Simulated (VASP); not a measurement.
# BaO (Fm-3m) in VASP: further runs, part 2 of 2

VASP 6.6.1. The steps go on from the part before.

**3. Single point, PBE+D3(BJ)**

This run uses another cell than the first one, of 21.73 Å³/atom.

File INCAR:

```
SYSTEM = BaO
  PREC = Accurate
  ENCUT = 1340
  EDIFF = 1E-6
  ISMEAR = 0
  SIGMA = 0.1
  LREAL = .FALSE.
  LASPH = .TRUE.
  NELM = 120
  ALGO = Normal
  ISIF = 2
  LWAVE = .FALSE.
  LCHARG = .FALSE.
  GGA = PE
  IVDW = 12
  NBANDS = 15
  GGA_COMPAT = .FALSE.
```

File KPOINTS:

```
regular mesh
0
G
  6 6 6
  0 0 0
```

File POSCAR:

```
BaO
1.0
    0.0000000000      2.7903917100      2.7903917100
    2.7903917100      0.0000000000      2.7903917100
    2.7903917100      2.7903917100      0.0000000000
Ba O
1 1
Direct
    0.0000000000      0.0000000000      0.0000000000
    0.5000000000      0.5000000000      0.5000000000
```

Potentials or basis: VASP PAW PBE potentials, release 64 (Ba_sv, O_h).

Launch:

```console
$ cat potpaw_PBE.64/Ba_sv/POTCAR potpaw_PBE.64/O_h/POTCAR > POTCAR
$ mpirun -np 1 vasp_std > vasp.out
```

OUTCAR:

```text
SYSTEM = BaO
   PREC = Accurate
   ENCUT = 1340
   EDIFF = 1E-6
   ISMEAR = 0
   LREAL = .FALSE.
   LASPH = .TRUE.
   NELM = 120
   ISIF = 2
   GGA = PE
   IVDW = 12
 IVDW          = 12

 ion  position               nearest neighbor table
   1  0.000  0.000  0.000-   2 2.79   2 2.79   2 2.79   2 2.79   2 2.79   2 2.79
   2  0.500  0.500  0.500-   1 2.79   1 2.79   1 2.79   1 2.79   1 2.79   1 2.79

  LATTYP: Found a face centered cubic cell.
 ALAT       =     5.5807834200

  Lattice vectors:

 A1 = (   0.0000000000,   2.7903917100,   2.7903917100)
 A2 = (   2.7903917100,   0.0000000000,   2.7903917100)
 A3 = (   2.7903917100,   2.7903917100,   0.0000000000)

Analysis of symmetry for initial positions (statically):
=====================================================================
 Subroutine PRICEL returns:
 Original cell was already a primitive cell.

 Routine SETGRP: Setting up the symmetry group for a
 face centered cubic supercell.

 Subroutine GETGRP returns: Found 48 space group operations
 (whereof 48 operations were pure point group operations)
 out of a pool of 48 trial point group operations.

The static configuration has the point symmetry O_h .

Analysis of symmetry for dynamics (positions and initial velocities):
=====================================================================
 Subroutine PRICEL returns:
 Original cell was already a primitive cell.

 Routine SETGRP: Setting up the symmetry group for a
 face centered cubic supercell.

 Subroutine GETGRP returns: Found 48 space group operations
 (whereof 48 operations were pure point group operations)
 out of a pool of 48 trial point group operations.

The dynamic configuration has the point symmetry O_h .

 Subroutine INISYM returns: Found 48 space group operations
 (whereof 48 operations are pure point group operations),
 and found     1 'primitive' translations

----------------------------------------------------------------------------------------

                                     Primitive cell

  volume of cell :      43.4536

  direct lattice vectors                    reciprocal lattice vectors
     0.000000000  2.790391710  2.790391710    -0.179186312  0.179186312  0.179186312
     2.790391710  0.000000000  2.790391710     0.179186312 -0.179186312  0.179186312
     2.790391710  2.790391710  0.000000000     0.179186312  0.179186312 -0.179186312

  length of vectors
     3.946209801  3.946209801  3.946209801     0.310359797  0.310359797  0.310359797

  position of ions in fractional coordinates (direct lattice)
     0.000000000  0.000000000  0.000000000
     0.500000000  0.500000000  0.500000000

  ion indices of the primitive-cell ions
   primitive index   ion index
                 1           1
                 2           2

----------------------------------------------------------------------------------------

 KPOINTS: regular mesh

Automatic generation of k-mesh.
 Grid dimensions read from file:
 generate k-points for:    6    6    6

 Generating k-lattice:

  Cartesian coordinates                     Fractional coordinates (reciprocal lattice)
    -0.029864385  0.029864385  0.029864385     0.166666667  0.000000000  0.000000000
     0.029864385 -0.029864385  0.029864385     0.000000000  0.166666667  0.000000000
     0.029864385  0.029864385 -0.029864385     0.000000000  0.000000000  0.166666667

  Length of vectors
     0.051726633  0.051726633  0.051726633

[... 29 lines left out ...]
   dimension x,y,z NGX =    48 NGY =   48 NGZ =   48
   dimension x,y,z NGXF=    96 NGYF=   96 NGZF=   96
   ions per type =               1   1
   NGX,Y,Z   is equivalent  to a cutoff of  20.22, 20.22, 20.22 a.u.
   NGXF,Y,Z  is equivalent  to a cutoff of  40.44, 40.44, 40.44 a.u.
 SYSTEM =  BaO
   PREC   = accura    normal or accurate (medium, high low for compatibility)
   ISTART =      0    job   : 0-new  1-cont  2-samecut
   ICHARG =      2    charge: 1-file 2-atom 10-const
   ISPIN  =      1    spin polarized calculation?
   LNONCOLLINEAR =      F non collinear calculations
   LSORBIT =      F    spin-orbit coupling
   LASPH  =      T    aspherical Exc in radial PAW
   ENCUT  = 1340.0 eV  98.49 Ry    9.92 a.u.  11.78 11.78 11.78*2*pi/ulx,y,z
   NELM   =    120;   NELMIN=  2; NELMDL= -5     # of ELM steps
   EDIFF  = 0.1E-05   stopping-criterion for ELM
   LREAL  =      F    real-space projection
   EDIFFG = 0.1E-04   stopping-criterion for IOM
   NSW    =      0    number of steps for IOM
   IBRION =     -1    ionic relax: 0-MD 1-quasi-New 2-CG
   NFREE  =      0    steps in history (QN), initial steepest desc. (CG)
   ISIF   =      2    stress and relaxation
   ISYM   =      2    0-nonsym 1-usesym 2-fastsym
   POTIM  = 0.5000    time-step for ionic-motion
   TEBEG  =    0.0;   TEEND  =   0.0 temperature during run
   PSTRESS=    0.0 pullay stress
   NELECT =      16.0000    total number of electrons
   NUPDOWN=      -1.0000    fix difference up-down
   EMIN   =  10.00;   EMAX   =-10.00  energy-range for DOS
   EFERMI =   0.00;   METHOD = LEGACY
   ISMEAR =     0;   SIGMA  =   0.10  broadening in eV -4-tet -1-fermi 0-gaus
   EFERMI_NEDOS =   21; number of points for ismear=-14 and -15
   IALGO  =     38    algorithm
   IMIX   =      4    mixing-type and parameters
     AMIX     =   0.40;   BMIX     =  1.00
     AMIX_MAG =   1.60;   BMIX_MAG =  1.00
  volume/ion in A,a.u.               =      21.73       146.62
  Fermi-wavevector in a.u.,A,eV,Ry     =   1.173383  2.217372 18.732866  1.376827
  Thomas-Fermi vector in A             =   2.309797
   LORBIT       =      0    0 simple, 1 ext, 2 COOP (PROOUT), +10 PAW based schemes
   GGA     = PE    functional components
   LHFCALC =     F    Hartree Fock is set to
   AEXX    =    0.0000 exact exchange contribution
   IVDW    =    12    specifies the selected vdW correction
   LEPSILON=     F    determine dielectric tensor
   LRPA    =     F    only Hartree local field effects (RPA)
 non-spin polarized calculation
 Gauss-broadening in eV      SIGMA  =   0.10
  energy-cutoff  :     1340.00
  volume of cell :       43.45
 maximum number of plane-waves:      4909
   NGX = 23   NGY = 23   NGZ = 23

 number of electron      15.9999999 magnetization

 Free energy of the ion-electron system (eV)
  ---------------------------------------------------
  ext. energy  EPLUGINS =         0.00000000
  ---------------------------------------------------
  free energy    TOTEN  =       -11.81333830 eV

  energy without entropy =      -11.81333830  energy(sigma->0) =      -11.81333830

 E-fermi :   2.3401     XC(G=0):  -9.5173

 val. band max:        1.8977371044   @ k =   0.5000   0.5000   0.0000
 cond. band min:       3.9480073949   @ k =   0.5000   0.5000   0.0000
 fundamental gap:      2.0502702905
 Fermi energy:         2.3401259638

 k-point     1 :       0.0000    0.0000    0.0000
  band No.  band energies     occupation
      1     -24.0137      2.00000
      2     -13.0494      2.00000
      3      -8.5710      2.00000
      4      -8.5710      2.00000
      5      -8.5710      2.00000
      6       1.6133      2.00000
      7       1.6133      2.00000
      8       1.6133      2.00000
      9       5.3532      0.00000
     10       6.5932      0.00000
     11       6.5932      0.00000
     12       6.5932      0.00000
     13       8.8029      0.00000
     14       8.8029      0.00000
[... 257 lines left out ...]
      2     -13.3396      2.00000
      3      -9.7612      2.00000
      4      -9.3435      2.00000
      5      -8.7610      2.00000
      6       0.9156      2.00000
      7       1.6853      2.00000
      8       1.7880      2.00000
      9       5.2101      0.00000
     10       8.0475      0.00000
     11       8.4655      0.00000
     12      11.2862      0.00000
     13      11.5037      0.00000
     14      13.7808      0.00000
     15      14.0482      0.00000

------------------------ aborting loop because EDIFF is reached ----------------------------------------

 Edisp (eV)   -0.44291

 E8    (eV) :    -0.2290

  FORCE on cell =-STRESS in cart. coord.  units (eV):
  Direction    XX          YY          ZZ          XY          YZ          ZX
  --------------------------------------------------------------------------------------
  -------------------------------------------------------------------------------------
  Total      -0.12613    -0.12613    -0.12613     0.00000     0.00000    -0.00000
  in kB      -4.65048    -4.65048    -4.65048     0.00000     0.00000    -0.00000
  external pressure =       -4.65 kB  Pullay stress =        0.00 kB

 VOLUME and BASIS-vectors are now :
 -----------------------------------------------------------------------------
  energy-cutoff  :     1340.00
  volume of cell :       43.45
      direct lattice vectors                 reciprocal lattice vectors
     0.000000000  2.790391710  2.790391710    -0.179186312  0.179186312  0.179186312
     2.790391710  0.000000000  2.790391710     0.179186312 -0.179186312  0.179186312
     2.790391710  2.790391710  0.000000000     0.179186312  0.179186312 -0.179186312

 POSITION                                       TOTAL-FORCE (eV/Angst)
 -----------------------------------------------------------------------------------
      0.00000      0.00000      0.00000         0.000000      0.000000      0.000000
      2.79039      2.79039      2.79039        -0.000000     -0.000000     -0.000000
 -----------------------------------------------------------------------------------
    total drift:                               -0.000000     -0.000000     -0.000000

  FREE ENERGIE OF THE ION-ELECTRON SYSTEM (eV)
  ---------------------------------------------------
  free  energy   TOTEN  =       -12.2562489650 eV

  energy  without entropy=      -12.2562489650  energy(sigma->0) =      -12.25624897
```

Run time: 89 s. Hardware: 1 thread of Intel Xeon Platinum 8259CL at 2.50GHz (Skylake/Cascade Lake), shared host; peak memory 0.33 GiB.

Results:

| Property | Result |
| --- | --- |
| Free energy | -12.2562 eV |
| Pressure | -0.5 GPa |
| Band gap on the k mesh | 2.05 eV |
| Dispersion energy per atom | -0.221 eV |

Caveat: spin-orbit coupling is left out, which moves the levels of the heavy elements. A k mesh can miss the band edges.
